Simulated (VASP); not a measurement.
# AlFe (Pm-3m) in VASP: settings compared

The runs below take AlFe through single point, relaxation of cell and atoms, with PBEsol, RPBE, PBEsol+U.

Everything below comes from runs of VASP 6.6.1. Logs are shortened: lines on timing, memory, paths and dates and some standing lists are left out, and cuts for length are marked.

## 1. The cell of the first run

Symmetry: Pm-3m, No. 221, cubic system. Conventional cell: a = 2.841 Å, b = 2.841 Å, c = 2.841 Å, α = 90.00°, β = 90.00°, γ = 90.00°. Al (site symmetry m-3m) has 8 Fe at 2.46 Å and 6 Al at 2.84 Å within 3.2 Å. Within 3.2 Å of Fe (site symmetry m-3m) lie 8 Al at 2.46 Å and 6 Fe at 2.84 Å.

## 2. Single point, PBEsol

Contents of INCAR:

```
PREC = Accurate
ENCUT = 600
EDIFF = 1E-6
ISMEAR = -1
SIGMA = 0.1
LREAL = F
LASPH = T
NELM = 120
ALGO = Normal
ISIF = 2
LWAVE = F
LCHARG = F
GGA = PS
NBANDS = 12
GGA_COMPAT = F
```

Contents of KPOINTS:

```
Automatic mesh
0
Gamma
  6 6 6
```

Contents of POSCAR:

```
AlFe
1.0
    2.8413129964      0.0000000000      0.0000000000
    0.0000000000      2.8413129964      0.0000000000
    0.0000000000      0.0000000000      2.8413129964
Al Fe
1 1
Direct
    0.0000000000      0.0000000000      0.0000000000
    0.5000000000      0.5000000000      0.5000000000
```

Potentials or basis: VASP PAW PBE potentials, release 64 (Al, Fe).

On the command line:

```
$ cat potpaw_PBE.64/Al/POTCAR potpaw_PBE.64/Fe/POTCAR > POTCAR
$ mpirun -np 1 vasp_std > vasp.out
```

OUTCAR:

```text
PREC = Accurate
   ENCUT = 600
   EDIFF = 1E-6
   ISMEAR = -1
   LREAL = F
   LASPH = T
   NELM = 120
   ISIF = 2
   GGA = PS

 ion  position               nearest neighbor table
   1  0.000  0.000  0.000-   2 2.46   2 2.46   2 2.46   2 2.46   2 2.46   2 2.46   2 2.46   2 2.46

   2  0.500  0.500  0.500-   1 2.46   1 2.46   1 2.46   1 2.46   1 2.46   1 2.46   1 2.46   1 2.46

  LATTYP: Found a simple cubic cell.
 ALAT       =     2.8413129964

  Lattice vectors:

 A1 = (   2.8413129964,   0.0000000000,   0.0000000000)
 A2 = (   0.0000000000,   2.8413129964,   0.0000000000)
 A3 = (   0.0000000000,   0.0000000000,   2.8413129964)

Analysis of symmetry for initial positions (statically):
=====================================================================
 Subroutine PRICEL returns:
 Original cell was already a primitive cell.

 Routine SETGRP: Setting up the symmetry group for a
 simple cubic supercell.

 Subroutine GETGRP returns: Found 48 space group operations
 (whereof 48 operations were pure point group operations)
 out of a pool of 48 trial point group operations.

The static configuration has the point symmetry O_h .

Analysis of symmetry for dynamics (positions and initial velocities):
=====================================================================
 Subroutine PRICEL returns:
 Original cell was already a primitive cell.

 Routine SETGRP: Setting up the symmetry group for a
 simple cubic supercell.

 Subroutine GETGRP returns: Found 48 space group operations
 (whereof 48 operations were pure point group operations)
 out of a pool of 48 trial point group operations.

The dynamic configuration has the point symmetry O_h .

 Subroutine INISYM returns: Found 48 space group operations
 (whereof 48 operations are pure point group operations),
 and found     1 'primitive' translations

----------------------------------------------------------------------------------------

                                     Primitive cell

  volume of cell :      22.9381

  direct lattice vectors                    reciprocal lattice vectors
     2.841312996  0.000000000  0.000000000     0.351949962  0.000000000  0.000000000
     0.000000000  2.841312996  0.000000000     0.000000000  0.351949962  0.000000000
     0.000000000  0.000000000  2.841312996     0.000000000  0.000000000  0.351949962

  length of vectors
     2.841312996  2.841312996  2.841312996     0.351949962  0.351949962  0.351949962

  position of ions in fractional coordinates (direct lattice)
     0.000000000  0.000000000  0.000000000
     0.500000000  0.500000000  0.500000000

  ion indices of the primitive-cell ions
   primitive index   ion index
                 1           1
                 2           2

----------------------------------------------------------------------------------------

 KPOINTS: Automatic mesh

Automatic generation of k-mesh.
 Grid dimensions read from file:
 generate k-points for:    6    6    6

 Generating k-lattice:

  Cartesian coordinates                     Fractional coordinates (reciprocal lattice)
     0.058658327  0.000000000  0.000000000     0.166666667  0.000000000  0.000000000
     0.000000000  0.058658327  0.000000000     0.000000000  0.166666667  0.000000000
     0.000000000  0.000000000  0.058658327     0.000000000  0.000000000  0.166666667

  Length of vectors
     0.058658327  0.058658327  0.058658327

  Shift w.r.t. Gamma in fractional coordinates (k-lattice)
     0.000000000  0.000000000  0.000000000

 Subroutine IBZKPT returns following result:
 ===========================================

 Found     20 irreducible k-points:

 Following reciprocal coordinates:
            Coordinates               Weight
  0.000000  0.000000  0.000000      1.000000
  0.166667  0.000000  0.000000      6.000000
  0.333333  0.000000  0.000000      6.000000
  0.500000  0.000000  0.000000      3.000000
  0.166667  0.166667  0.000000     12.000000
  0.333333  0.166667  0.000000     24.000000
[... 12 lines left out ...]
  0.500000  0.500000  0.333333      6.000000
  0.500000  0.500000  0.500000      1.000000
   k-points           NKPTS =     20   k-points in BZ     NKDIM =     20   number of bands    NBANDS=     12
   number of dos      NEDOS =    301   number of ions     NIONS =      2
   total plane-waves  NPLWV =  13824
   dimension x,y,z NGX =    24 NGY =   24 NGZ =   24
   dimension x,y,z NGXF=    48 NGYF=   48 NGZF=   48
   ions per type =               1   1
   NGX,Y,Z   is equivalent  to a cutoff of  14.04, 14.04, 14.04 a.u.
   NGXF,Y,Z  is equivalent  to a cutoff of  28.08, 28.08, 28.08 a.u.
 SYSTEM =  unknown system
   PREC   = accura    normal or accurate (medium, high low for compatibility)
   ISTART =      0    job   : 0-new  1-cont  2-samecut
   ICHARG =      2    charge: 1-file 2-atom 10-const
   ISPIN  =      1    spin polarized calculation?
   LNONCOLLINEAR =      F non collinear calculations
   LSORBIT =      F    spin-orbit coupling
   LASPH  =      T    aspherical Exc in radial PAW
   ENCUT  =  600.0 eV  44.10 Ry    6.64 a.u.   5.67  5.67  5.67*2*pi/ulx,y,z
   NELM   =    120;   NELMIN=  2; NELMDL= -5     # of ELM steps
   EDIFF  = 0.1E-05   stopping-criterion for ELM
   LREAL  =      F    real-space projection
   EDIFFG = 0.1E-04   stopping-criterion for IOM
   NSW    =      0    number of steps for IOM
   IBRION =     -1    ionic relax: 0-MD 1-quasi-New 2-CG
   NFREE  =      0    steps in history (QN), initial steepest desc. (CG)
   ISIF   =      2    stress and relaxation
   ISYM   =      2    0-nonsym 1-usesym 2-fastsym
   POTIM  = 0.5000    time-step for ionic-motion
   TEBEG  =    0.0;   TEEND  =   0.0 temperature during run
   PSTRESS=    0.0 pullay stress
   NELECT =      11.0000    total number of electrons
   NUPDOWN=      -1.0000    fix difference up-down
   EMIN   =  10.00;   EMAX   =-10.00  energy-range for DOS
   EFERMI =   0.00;   METHOD = LEGACY
   ISMEAR =    -1;   SIGMA  =   0.10  broadening in eV -4-tet -1-fermi 0-gaus
   EFERMI_NEDOS =   21; number of points for ismear=-14 and -15
   IALGO  =     38    algorithm
   IMIX   =      4    mixing-type and parameters
     AMIX     =   0.40;   BMIX     =  1.00
     AMIX_MAG =   1.60;   BMIX_MAG =  1.00
  volume/ion in A,a.u.               =      11.47        77.40
  Fermi-wavevector in a.u.,A,eV,Ry     =   1.281406  2.421506 22.340774  1.642001
  Thomas-Fermi vector in A             =   2.413777
   LORBIT       =      0    0 simple, 1 ext, 2 COOP (PROOUT), +10 PAW based schemes
   GGA     = PS    functional components
   LHFCALC =     F    Hartree Fock is set to
   AEXX    =    0.0000 exact exchange contribution
   IVDW    =     0    specifies the selected vdW correction
   LEPSILON=     F    determine dielectric tensor
   LRPA    =     F    only Hartree local field effects (RPA)
 non-spin polarized calculation
  energy-cutoff  :      600.00
  volume of cell :       22.94
 maximum number of plane-waves:       784
 NGX is ok and might be reduce to    24
   NGX = 11   NGY = 11   NGZ = 11

 number of electron      11.0000004 magnetization

 Free energy of the ion-electron system (eV)
  ---------------------------------------------------
  ext. energy  EPLUGINS =         0.00000000
  ---------------------------------------------------
  free energy    TOTEN  =       -13.75486772 eV

  energy without entropy =      -13.66735897  energy(sigma->0) =      -13.71111334

 E-fermi :   8.1362     XC(G=0): -12.4271

 val. band max:        8.1153293935   @ k =   0.1667   0.1667   0.0000
 cond. band min:       8.1509603949   @ k =   0.3333   0.1667   0.0000
 fundamental gap:      0.0356310014
 Fermi energy:         8.1361732530

 k-point     1 :       0.0000    0.0000    0.0000
  band No.  band energies     occupation
      1      -2.3394      2.00000
      2       5.7976      2.00000
      3       5.7976      2.00000
      4       8.3155      0.28523
      5       8.3155      0.28523
      6       8.3155      0.28523
      7      14.8376      0.00000
      8      14.8376      0.00000
      9      14.8376      0.00000
     10      17.8126      0.00000
     11      17.8126      0.00000
     12      24.6398      0.00000

 k-point     2 :       0.1667    0.0000    0.0000
  band No.  band energies     occupation
      1      -1.8083      2.00000
      2       5.6807      2.00000
      3       5.9570      2.00000
      4       8.0084      1.56405
      5       8.0084      1.56405
      6       8.3492      0.21242
      7      12.0734      0.00000
      8      15.5880      0.00000
      9      15.5880      0.00000
     10      17.6473      0.00000
     11      20.2573      0.00000
     12      26.3397      0.00000

 k-point     3 :       0.3333    0.0000    0.0000
  band No.  band energies     occupation
      1      -0.2760      2.00000
      2       4.5133      2.00000
      3       6.3015      2.00000
      4       7.4928      1.99679
      5       7.4928      1.99679
      6       8.4172      0.11354
      7       9.8651      0.00000
      8      17.2487      0.00000
      9      17.4581      0.00000
     10      17.4581      0.00000
     11      22.3649      0.00000
     12      23.3926      0.00000

 k-point     4 :       0.5000    0.0000    0.0000
  band No.  band energies     occupation
      1       1.9652      2.00000
      2       2.1276      2.00000
      3       6.4890      2.00000
      4       7.2689      1.99966
      5       7.2689      1.99966
      6       8.4517      0.08180
      7       9.4722      0.00000
      8      17.0099      0.00000
      9      19.5602      0.00000
     10      19.5602      0.00000
     11      20.6939      0.00000
     12      20.6939      0.00000

 k-point     5 :       0.1667    0.1667    0.0000
  band No.  band energies     occupation
      1      -1.2894      2.00000
      2       5.8304      2.00000
      3       5.9205      2.00000
      4       7.6369      1.98651
      5       7.9942      1.61061
      6       8.1153      1.10384
      7      12.1448      0.00000
      8      13.1993      0.00000
      9      16.3081      0.00000
     10      18.7491      0.00000
     11      22.1674      0.00000
     12      23.9664      0.00000
[... 168 lines left out ...]
      1       2.9445      2.00000
      2       5.4267      2.00000
      3       5.4267      2.00000
      4       7.6234      1.98822
      5       7.7804      1.94458
      6       7.7804      1.94458
      7      11.8668      0.00000
      8      11.8668      0.00000
      9      13.8728      0.00000
     10      17.2072      0.00000
     11      17.2072      0.00000
     12      18.3417      0.00000

 k-point    18 :       0.5000    0.3333    0.3333
  band No.  band energies     occupation
      1       3.8465      2.00000
      2       4.8768      2.00000
      3       5.2681      2.00000
      4       7.7845      1.94234
      5       7.8280      1.91230
      6       9.3481      0.00001
      7       9.6999      0.00000
      8      13.4738      0.00000
      9      14.1528      0.00000
     10      14.8396      0.00000
     11      16.1452      0.00000
     12      18.6992      0.00000

 k-point    19 :       0.5000    0.5000    0.3333
  band No.  band energies     occupation
      1       4.3136      2.00000
      2       4.9466      2.00000
      3       4.9466      2.00000
      4       7.8734      1.86523
      5       9.0480      0.00022
      6      10.0620      0.00000
      7      10.0620      0.00000
      8      11.6311      0.00000
      9      12.8793      0.00000
     10      15.8093      0.00000
     11      16.5249      0.00000
     12      16.5249      0.00000

 k-point    20 :       0.5000    0.5000    0.5000
  band No.  band energies     occupation
      1       4.7255      2.00000
      2       4.7255      2.00000
      3       4.7255      2.00000
      4       9.0592      0.00020
      5       9.0592      0.00020
      6      11.2892      0.00000
      7      11.2892      0.00000
      8      11.2892      0.00000
      9      12.8617      0.00000
     10      14.6450      0.00000
     11      14.6450      0.00000
     12      14.6450      0.00000

------------------------ aborting loop because EDIFF is reached ----------------------------------------

  FORCE on cell =-STRESS in cart. coord.  units (eV):
  Direction    XX          YY          ZZ          XY          YZ          ZX
  --------------------------------------------------------------------------------------
  -------------------------------------------------------------------------------------
  Total        0.0207152      0.0207152      0.0207152     -0.0000000     -0.0000000      0.0000000
  in kB        1.4469157      1.4469157      1.4469157     -0.0000000     -0.0000000      0.0000000
  external PRESSURE =       1.4469157 kB  Pullay stress =       0.0000000 kB

 VOLUME and BASIS-vectors are now :
 -----------------------------------------------------------------------------
  energy-cutoff  :      600.00
  volume of cell :       22.94
      direct lattice vectors                 reciprocal lattice vectors
     2.841312996  0.000000000  0.000000000     0.351949962  0.000000000  0.000000000
     0.000000000  2.841312996  0.000000000     0.000000000  0.351949962  0.000000000
     0.000000000  0.000000000  2.841312996     0.000000000  0.000000000  0.351949962

 POSITION                                       TOTAL-FORCE (eV/Angst)
 -----------------------------------------------------------------------------------
      0.00000      0.00000      0.00000         0.000000      0.000000      0.000000
      1.42066      1.42066      1.42066         0.000000      0.000000      0.000000
 -----------------------------------------------------------------------------------
    total drift:                                0.000000     -0.000000     -0.000000

  FREE ENERGIE OF THE ION-ELECTRON SYSTEM (eV)
  ---------------------------------------------------
  free  energy   TOTEN  =       -13.7548677204 eV

  energy  without entropy=      -13.6673589662  energy(sigma->0) =      -13.71111334
```

Wall time 6.6 s (1 thread of AMD EPYC 7R43 (Zen 3), shared host); peak memory 0.1 GiB.

Results:

| Item | Value |
| --- | --- |
| Free energy | -13.7549 eV |
| Pressure | 0.1 GPa |
| Band gap on the k mesh | zero (an odd number of electrons rules out a gap without spin polarisation) |

Caveat: the k points lie up to 0.37 Å⁻¹ apart, too coarse for converged energies and pressures of a metal; the PAW data sets were made with another functional, which shifts forces and pressure a little; the run has no spin polarisation.

## 3. Single point, RPBE

This run uses another cell than the first one, of 12.09 Å³/atom.

Contents of INCAR:

```
PREC = Accurate
ENCUT = 600
EDIFF = 1E-6
ISMEAR = -1
SIGMA = 0.1
LREAL = False
LASPH = True
NELM = 120
ALGO = Normal
ISIF = 2
LWAVE = False
LCHARG = False
GGA = RP
NBANDS = 12
GGA_COMPAT = False
```

Contents of KPOINTS:

```
Automatic mesh
0
Gamma
  9 9 9
```

Contents of POSCAR:

```
AlFe
1.0
    2.8919828415      0.0000000000      0.0000000000
    0.0000000000      2.8919828415      0.0000000000
    0.0000000000      0.0000000000      2.8919828415
Al Fe
1 1
Direct
    0.0000000000      0.0000000000      0.0000000000
    0.5000000000      0.5000000000      0.5000000000
```

Potentials or basis: VASP PAW PBE potentials, release 64 (Al, Fe).

On the command line:

```
$ cat potpaw_PBE.64/Al/POTCAR potpaw_PBE.64/Fe/POTCAR > POTCAR
$ mpirun -np 1 vasp_std > vasp.out
```

Run time: 9.4 s. Hardware: 1 thread of AMD EPYC 7R43 (Zen 3), shared host; peak memory 0.11 GiB.

It converged, with:

| Item | Value |
| --- | --- |
| Free energy | -11.8614 eV |
| Pressure | -0.2 GPa |
| Band gap on the k mesh | zero (an odd number of electrons rules out a gap without spin polarisation) |

Levels at points of the mesh, in eV from the Fermi level:
| k point | band 2 | band 3 | band 4 | band 5 | band 6 | band 7 | band 8 | band 9 | band 10 | band 11 |
| --- | --- | --- | --- | --- | --- | --- | --- | --- | --- | --- |
| (0.00, 0.00, 0.00) | -2.14 | -2.14 | 0.14 | 0.14 | 0.14 | 6.40 | 6.40 | 6.40 | 9.32 | 9.32 |

Caveat: the PAW data sets were made with another functional, which shifts forces and pressure a little; the run has no spin polarisation. Spin polarisation is off, so any magnetic state and its effect on volume and gap are missing.

## 4. Single point, PBEsol+U

This run uses another cell than the first one, of 11.65 Å³/atom.

Contents of INCAR:

```
PREC = Accurate ; ENCUT = 600
EDIFF = 1E-6 ; ISMEAR = -1
SIGMA = 0.1 ; LREAL = False
LASPH = True ; NELM = 200
ALGO = Normal ; ISIF = 2
LWAVE = False ; LCHARG = False
LMAXMIX = 4 ; LDAU = True
LDAUTYPE = 2 ; LDAUL = -1 2
LDAUU = 0 6 ; LDAUJ = 0 0
LDAUPRINT = 1 ; GGA = PS
NBANDS = 12 ; GGA_COMPAT = False
```

Contents of KPOINTS:

```
Automatic mesh
0
Gamma
  6 6 6
  0.5 0.5 0.5
```

Contents of POSCAR:

```
AlFe
1.0
    2.8560365352      0.0000000000      0.0000000000
    0.0000000000      2.8560365352      0.0000000000
    0.0000000000      0.0000000000      2.8560365352
Al Fe
1 1
Direct
    0.0000000000      0.0000000000      0.0000000000
    0.5000000000      0.5000000000      0.5000000000
```

On the command line:

```
$ cat potpaw_PBE.64/Al/POTCAR potpaw_PBE.64/Fe/POTCAR > POTCAR
$ mpirun -np 1 vasp_std > vasp.out
```

Wall time 5.9 s (1 thread of AMD EPYC 7R43 (Zen 3), shared host); peak memory 0.1 GiB.

The run converged. Its results:

| Property | Result |
| --- | --- |
| Free energy | -7.7877 eV |
| Pressure | -3.1 GPa |
| Band gap on the k mesh | zero (an odd number of electrons rules out a gap without spin polarisation) |

Levels at points of the mesh, in eV from the Fermi level:
| k point | band 3 | band 4 | band 5 | band 6 | band 7 | band 8 | band 9 | band 10 |
| --- | --- | --- | --- | --- | --- | --- | --- | --- |
| (0.08, 0.08, 0.08) | -1.32 | -1.29 | -1.02 | -1.02 | 6.15 | 6.15 | 6.65 | 11.62 |

Eigenvalues of the final occupation matrices:
```tsv
site	spin	trace	eigenvalues
site 2 d	1	3.36	0.38 0.38 0.86 0.86 0.86
site 2 d	2	3.36	0.38 0.38 0.86 0.86 0.86
```

Caveat: the k points lie up to 0.37 Å⁻¹ apart, too coarse for converged energies and pressures of a metal; the PAW data sets were made with another functional, which shifts forces and pressure a little; the run has no spin polarisation; U without spin polarisation on a metal has little footing; the U is typed as a test and isn't derived for this compound. Spin polarisation is off, so any magnetic state and its effect on volume and gap are missing.

(Continued in part 2 of 2.)
